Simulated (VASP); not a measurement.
# Al4NiPd3 (P4/mmm) in VASP: single point with PBE

Aim: the single point of Al4NiPd3 with PBE.

All numbers are computed with VASP 6.6.1; they aren't measurements. Logs are shortened: lines on timing, memory, paths and dates and some standing lists are left out, and cuts for length are marked.

## 1. The cell of the first run

The structure is tetragonal, space group P4/mmm (No. 123). Conventional cell: a = 4.277 Å, b = 4.277 Å, c = 6.119 Å, α = 90.00°, β = 90.00°, γ = 90.00°. Within 3.4 Å of Al (site symmetry 2mm) lie 2 Ni at 2.60 Å and 6 Pd at 2.60 to 2.66 Å and 6 Al at 2.95 to 3.17 Å. Within 3.4 Å of Ni (site symmetry 4/mmm) lie 8 Al at 2.60 Å and 6 Pd at 3.02 to 3.06 Å. Within 3.4 Å of Pd (site symmetry 4/mmm) lie 8 Al at 2.60 Å and 4 Ni at 3.02 Å and 2 Pd at 3.06 Å. Within 3.5 Å of Pd (site symmetry 4/mmm) lie 8 Al at 2.66 Å and 6 Pd at 3.02 to 3.06 Å. Pd (site symmetry 4/mmm) has 8 Al at 2.66 Å and 4 Pd at 3.02 Å and 2 Ni at 3.06 Å within 3.5 Å.

## 2. Single point, PBE

File INCAR:

```
SYSTEM = Al4NiPd3
PREC = Accurate
ENCUT = 520
EDIFF = 1E-7
ISMEAR = 0
SIGMA = 0.1
LREAL = .False.
LASPH = .True.
NELM = 60
ALGO = Fast
ISIF = 2
LWAVE = .False.
LCHARG = .True.
GGA = PE
LELF = .True.
LVHAR = .True.
NBANDS = 36
```

File KPOINTS:

```
regular mesh
0
Gamma
  10 10 6
  0 0 0
```

File POSCAR:

```
Al4NiPd3
1.0
    4.2767391996      0.0000000000      0.0000000000
    0.0000000000      4.2767391996      0.0000000000
    0.0000000000      0.0000000000      6.1194125656
Al Ni Pd
4 1 3
Direct
    0.5000000000      0.0000000000      0.7590975232
    0.0000000000      0.5000000000      0.7590975232
    0.5000000000      0.0000000000      0.2409024768
    0.0000000000      0.5000000000      0.2409024768
    0.5000000000      0.5000000000      0.0000000000
    0.0000000000      0.0000000000      0.0000000000
    0.0000000000      0.0000000000      0.5000000000
    0.5000000000      0.5000000000      0.5000000000
```

Potentials or basis: VASP PAW PBE potentials, release 64 (Al, Ni, Pd).

Run with:

```sh
$ cat potpaw_PBE.64/Al/POTCAR potpaw_PBE.64/Ni/POTCAR potpaw_PBE.64/Pd/POTCAR > POTCAR
$ mpirun -np 1 vasp_std > vasp.out
```

OUTCAR:

```text
SYSTEM = Al4NiPd3
   PREC = Accurate
   ENCUT = 520
   EDIFF = 1E-7
   ISMEAR = 0
   LREAL = .False.
   LASPH = .True.
   NELM = 60
   ISIF = 2
   GGA = PE

 ion  position               nearest neighbor table
   1  0.500  0.000  0.759-   5 2.60   6 2.60   5 2.60   6 2.60   7 2.66   8 2.66   8 2.66   7 2.66
                             3 2.95   2 3.02   2 3.02   2 3.02   2 3.02   3 3.17
   2  0.000  0.500  0.759-   5 2.60   6 2.60   6 2.60   5 2.60   7 2.66   7 2.66   8 2.66   8 2.66
                             4 2.95   1 3.02   1 3.02   1 3.02   1 3.02   4 3.17
   3  0.500  0.000  0.241-   5 2.60   6 2.60   5 2.60   6 2.60   7 2.66   8 2.66   8 2.66   7 2.66
                             1 2.95   4 3.02   4 3.02   4 3.02   4 3.02   1 3.17
   4  0.000  0.500  0.241-   5 2.60   6 2.60   6 2.60   5 2.60   7 2.66   7 2.66   8 2.66   8 2.66
                             2 2.95   3 3.02   3 3.02   3 3.02   3 3.02   2 3.17
   5  0.500  0.500  0.000-   1 2.60   2 2.60   3 2.60   4 2.60   1 2.60   3 2.60   2 2.60   4 2.60
                             6 3.02   6 3.02   6 3.02   6 3.02   8 3.06   8 3.06
   6  0.000  0.000  0.000-   1 2.60   2 2.60   3 2.60   4 2.60   2 2.60   4 2.60   1 2.60   3 2.60
                             5 3.02   5 3.02   5 3.02   5 3.02   7 3.06   7 3.06
   7  0.000  0.000  0.500-   1 2.66   2 2.66   3 2.66   4 2.66   2 2.66   4 2.66   1 2.66   3 2.66
                             8 3.02   8 3.02   8 3.02   8 3.02   6 3.06   6 3.06
   8  0.500  0.500  0.500-   1 2.66   2 2.66   3 2.66   4 2.66   1 2.66   3 2.66   2 2.66   4 2.66
                             7 3.02   7 3.02   7 3.02   7 3.02   5 3.06   5 3.06

  LATTYP: Found a simple tetragonal cell.
 ALAT       =     4.2767391996
 C/A-ratio  =     1.4308594188

  Lattice vectors:

 A1 = (   4.2767391996,   0.0000000000,   0.0000000000)
 A2 = (   0.0000000000,   4.2767391996,   0.0000000000)
 A3 = (   0.0000000000,   0.0000000000,   6.1194125656)

Analysis of symmetry for initial positions (statically):
=====================================================================
 Subroutine PRICEL returns:
 Original cell was already a primitive cell.

 Routine SETGRP: Setting up the symmetry group for a
 simple tetragonal supercell.

 Subroutine GETGRP returns: Found 16 space group operations
 (whereof 16 operations were pure point group operations)
 out of a pool of 16 trial point group operations.

The static configuration has the point symmetry D_4h.

Analysis of symmetry for dynamics (positions and initial velocities):
=====================================================================
 Subroutine PRICEL returns:
 Original cell was already a primitive cell.

 Routine SETGRP: Setting up the symmetry group for a
 simple tetragonal supercell.

 Subroutine GETGRP returns: Found 16 space group operations
 (whereof 16 operations were pure point group operations)
 out of a pool of 16 trial point group operations.

The dynamic configuration has the point symmetry D_4h.

 Subroutine INISYM returns: Found 16 space group operations
 (whereof 16 operations are pure point group operations),
 and found     1 'primitive' translations

----------------------------------------------------------------------------------------

                                     Primitive cell

  volume of cell :     111.9271

  direct lattice vectors                    reciprocal lattice vectors
     4.276739200  0.000000000  0.000000000     0.233823002  0.000000000  0.000000000
     0.000000000  4.276739200  0.000000000     0.000000000  0.233823002  0.000000000
     0.000000000  0.000000000  6.119412566     0.000000000  0.000000000  0.163414378

  length of vectors
     4.276739200  4.276739200  6.119412566     0.233823002  0.233823002  0.163414378

  position of ions in fractional coordinates (direct lattice)
     0.500000000  0.000000000  0.759097523
     0.000000000  0.500000000  0.759097523
     0.500000000  0.000000000  0.240902477
     0.000000000  0.500000000  0.240902477
     0.500000000  0.500000000  0.000000000
     0.000000000  0.000000000  0.000000000
     0.000000000  0.000000000  0.500000000
     0.500000000  0.500000000  0.500000000

  ion indices of the primitive-cell ions
   primitive index   ion index
                 1           1
                 2           2
                 3           3
                 4           4
                 5           5
                 6           6
                 7           7
                 8           8

----------------------------------------------------------------------------------------

 KPOINTS: regular mesh

Automatic generation of k-mesh.
 Grid dimensions read from file:
 generate k-points for:   10   10    6

 Generating k-lattice:

  Cartesian coordinates                     Fractional coordinates (reciprocal lattice)
     0.023382300  0.000000000  0.000000000     0.100000000  0.000000000  0.000000000
     0.000000000  0.023382300  0.000000000     0.000000000  0.100000000  0.000000000
     0.000000000  0.000000000  0.027235730     0.000000000  0.000000000  0.166666667

  Length of vectors
     0.023382300  0.023382300  0.027235730

  Shift w.r.t. Gamma in fractional coordinates (k-lattice)
     0.000000000  0.000000000  0.000000000

 Subroutine IBZKPT returns following result:
 ===========================================

 Found     84 irreducible k-points:

 Following reciprocal coordinates:
            Coordinates               Weight
  0.000000  0.000000  0.000000      1.000000
  0.100000  0.000000  0.000000      4.000000
  0.200000  0.000000  0.000000      4.000000
  0.300000  0.000000  0.000000      4.000000
  0.400000  0.000000  0.000000      4.000000
  0.500000  0.000000  0.000000      2.000000
[... 16 lines left out ...]
  0.100000  0.000000  0.166667      8.000000
  0.200000  0.000000  0.166667      8.000000
 [... further k-points ...]
   k-points           NKPTS =     84   k-points in BZ     NKDIM =     84   number of bands    NBANDS=     36
   number of dos      NEDOS =    301   number of ions     NIONS =      8
   total plane-waves  NPLWV =  49152
   dimension x,y,z NGX =    32 NGY =   32 NGZ =   48
   dimension x,y,z NGXF=    64 NGYF=   64 NGZF=   96
   ions per type =               4   1   3
   NGX,Y,Z   is equivalent  to a cutoff of  12.44, 12.44, 13.04 a.u.
   NGXF,Y,Z  is equivalent  to a cutoff of  24.88, 24.88, 26.08 a.u.
 SYSTEM =  Al4NiPd3
   PREC   = accura    normal or accurate (medium, high low for compatibility)
   ISTART =      0    job   : 0-new  1-cont  2-samecut
   ICHARG =      2    charge: 1-file 2-atom 10-const
   ISPIN  =      1    spin polarized calculation?
   LNONCOLLINEAR =      F non collinear calculations
   LSORBIT =      F    spin-orbit coupling
   LASPH  =      T    aspherical Exc in radial PAW
   ENCUT  =  520.0 eV  38.22 Ry    6.18 a.u.   7.95  7.95 11.38*2*pi/ulx,y,z
   NELM   =     60;   NELMIN=  2; NELMDL= -5     # of ELM steps
   EDIFF  = 0.1E-06   stopping-criterion for ELM
   LREAL  =      F    real-space projection
   EDIFFG = 0.1E-05   stopping-criterion for IOM
   NSW    =      0    number of steps for IOM
   IBRION =     -1    ionic relax: 0-MD 1-quasi-New 2-CG
   NFREE  =      0    steps in history (QN), initial steepest desc. (CG)
   ISIF   =      2    stress and relaxation
   ISYM   =      2    0-nonsym 1-usesym 2-fastsym
   POTIM  = 0.5000    time-step for ionic-motion
   TEBEG  =    0.0;   TEEND  =   0.0 temperature during run
   PSTRESS=    0.0 pullay stress
   NELECT =      52.0000    total number of electrons
   NUPDOWN=      -1.0000    fix difference up-down
   EMIN   =  10.00;   EMAX   =-10.00  energy-range for DOS
   EFERMI =   0.00;   METHOD = LEGACY
   ISMEAR =     0;   SIGMA  =   0.10  broadening in eV -4-tet -1-fermi 0-gaus
   EFERMI_NEDOS =   21; number of points for ismear=-14 and -15
   IALGO  =     68    algorithm
   IMIX   =      4    mixing-type and parameters
     AMIX     =   0.40;   BMIX     =  1.00
     AMIX_MAG =   1.60;   BMIX_MAG =  1.00
  volume/ion in A,a.u.               =      13.99        94.42
  Fermi-wavevector in a.u.,A,eV,Ry     =   1.267937  2.396053 21.873584  1.607663
  Thomas-Fermi vector in A             =   2.401058
   LORBIT       =      0    0 simple, 1 ext, 2 COOP (PROOUT), +10 PAW based schemes
   GGA     = PE    functional components
   LHFCALC =     F    Hartree Fock is set to
   AEXX    =    0.0000 exact exchange contribution
   IVDW    =     0    specifies the selected vdW correction
   LEPSILON=     F    determine dielectric tensor
   LRPA    =     F    only Hartree local field effects (RPA)
 non-spin polarized calculation
 RMM-DIIS sequential band-by-band and
 Gauss-broadening in eV      SIGMA  =   0.10
  energy-cutoff  :      520.00
  volume of cell :      111.93
 maximum number of plane-waves:      3048
 NGX is ok and might be reduce to    32
   NGX = 15   NGY = 15   NGZ = 23

 number of electron      51.9999979 magnetization

 Free energy of the ion-electron system (eV)
  ---------------------------------------------------
  ext. energy  EPLUGINS =         0.00000000
  ---------------------------------------------------
  free energy    TOTEN  =       -42.44324927 eV

  energy without entropy =      -42.42774201  energy(sigma->0) =      -42.43549564

 E-fermi :  10.1230     XC(G=0): -11.9459

 val. band max:       10.1094348900   @ k =   0.2000   0.2000   0.1667
 cond. band min:      10.1317360808   @ k =   0.3000   0.0000   0.0000
 fundamental gap:      0.0223011907
 Fermi energy:        10.1230244164

 k-point     1 :       0.0000    0.0000    0.0000
  band No.  band energies     occupation
      1      -0.4018      2.00000
      2       3.3188      2.00000
      3       3.4045      2.00000
      4       3.4409      2.00000
      5       4.5170      2.00000
      6       4.5170      2.00000
[... 28 lines left out ...]
     35      14.9033      0.00000
     36      14.9449      0.00000

 k-point     2 :       0.1000    0.0000    0.0000
  band No.  band energies     occupation
      1      -0.3143      2.00000
      2       3.4041      2.00000
      3       3.4085      2.00000
      4       3.4463      2.00000
      5       4.4777      2.00000
      6       4.5535      2.00000
[... 28 lines left out ...]
     35      14.9017      0.00000
     36      15.5011      0.00000

 k-point     3 :       0.2000    0.0000    0.0000
  band No.  band energies     occupation
      1      -0.0547      2.00000
      2       3.3825      2.00000
      3       3.4076      2.00000
      4       3.6697      2.00000
      5       4.3705      2.00000
      6       4.6589      2.00000
[... 28 lines left out ...]
     35      15.0634      0.00000
     36      15.9756      0.00000

 k-point     4 :       0.3000    0.0000    0.0000
  band No.  band energies     occupation
      1       0.3686      2.00000
      2       3.0312      2.00000
      3       3.4230      2.00000
      4       4.0715      2.00000
      5       4.2287      2.00000
      6       4.8180      2.00000
[... 28 lines left out ...]
     35      15.6931      0.00000
     36      16.1689      0.00000

 k-point     5 :       0.4000    0.0000    0.0000
  band No.  band energies     occupation
      1       0.9385      2.00000
      2       2.3751      2.00000
      3       3.4487      2.00000
      4       4.1032      2.00000
      5       4.5256      2.00000
      6       4.9923      2.00000
[... 655 lines left out ...]
 k-point    22 :       0.0000    0.0000    0.1667
  band No.  band energies     occupation
      1      -0.2833      2.00000
      2       2.3535      2.00000
      3       3.4957      2.00000
      4       4.3043      2.00000
      5       4.5286      2.00000
      6       4.5863      2.00000
[... 28 lines left out ...]
     35      15.2467      0.00000
     36      15.6141      0.00000

 k-point    23 :       0.1000    0.0000    0.1667
  band No.  band energies     occupation
      1      -0.1966      2.00000
      2       2.4173      2.00000
      3       3.5012      2.00000
      4       4.3049      2.00000
      5       4.4607      2.00000
      6       4.6219      2.00000
[... 28 lines left out ...]
     35      15.2557      0.00000
     36      15.6161      0.00000

 k-point    24 :       0.2000    0.0000    0.1667
  band No.  band energies     occupation
      1       0.0609      2.00000
      2       2.5968      2.00000
      3       3.4391      2.00000
      4       4.2126      2.00000
      5       4.4778      2.00000
      6       4.7244      2.00000
[... 28 lines left out ...]
     35      15.6699      0.00000
     36      16.2038      0.00000

 [... further k-points ...]
[... 5 lines left out ...]
  --------------------------------------------------------------------------------------
  -------------------------------------------------------------------------------------
  Total       -0.0268996     -0.0268996      0.0036110      0.0000000      0.0000000      0.0000000
  in kB       -0.3850542     -0.3850542      0.0516893      0.0000000      0.0000000      0.0000000
  external PRESSURE =      -0.2394730 kB  Pullay stress =       0.0000000 kB

 VOLUME and BASIS-vectors are now :
 -----------------------------------------------------------------------------
  energy-cutoff  :      520.00
  volume of cell :      111.93
      direct lattice vectors                 reciprocal lattice vectors
     4.276739200  0.000000000  0.000000000     0.233823002  0.000000000  0.000000000
     0.000000000  4.276739200  0.000000000     0.000000000  0.233823002  0.000000000
     0.000000000  0.000000000  6.119412566     0.000000000  0.000000000  0.163414378

 POSITION                                       TOTAL-FORCE (eV/Angst)
 -----------------------------------------------------------------------------------
      2.13837      0.00000      4.64523         0.000000      0.000000      0.001819
      0.00000      2.13837      4.64523         0.000000     -0.000000      0.001819
      2.13837      0.00000      1.47418        -0.000000      0.000000     -0.001819
      0.00000      2.13837      1.47418         0.000000     -0.000000     -0.001819
      2.13837      2.13837      0.00000         0.000000     -0.000000      0.000000
      0.00000      0.00000      0.00000         0.000000     -0.000000      0.000000
      0.00000      0.00000      3.05971         0.000000     -0.000000      0.000000
      2.13837      2.13837      3.05971         0.000000     -0.000000      0.000000
 -----------------------------------------------------------------------------------
    total drift:                                0.000000     -0.000000     -0.000000

  FREE ENERGIE OF THE ION-ELECTRON SYSTEM (eV)
  ---------------------------------------------------
  free  energy   TOTEN  =       -42.4432492660 eV

  energy  without entropy=      -42.4277420137  energy(sigma->0) =      -42.43549564
```

Run time: 13 min. Hardware: 1 thread of AMD EPYC 7R13, shared host; peak memory 0.4 GiB.

Results:

* Free energy: -42.4432 eV
* Pressure: 0.0 GPa
* Band gap on the k mesh: zero (bands 26 and 27 overlap by 3.14 eV)

The gap in the log of VASP goes by the Fermi energy; the results here count the filled bands.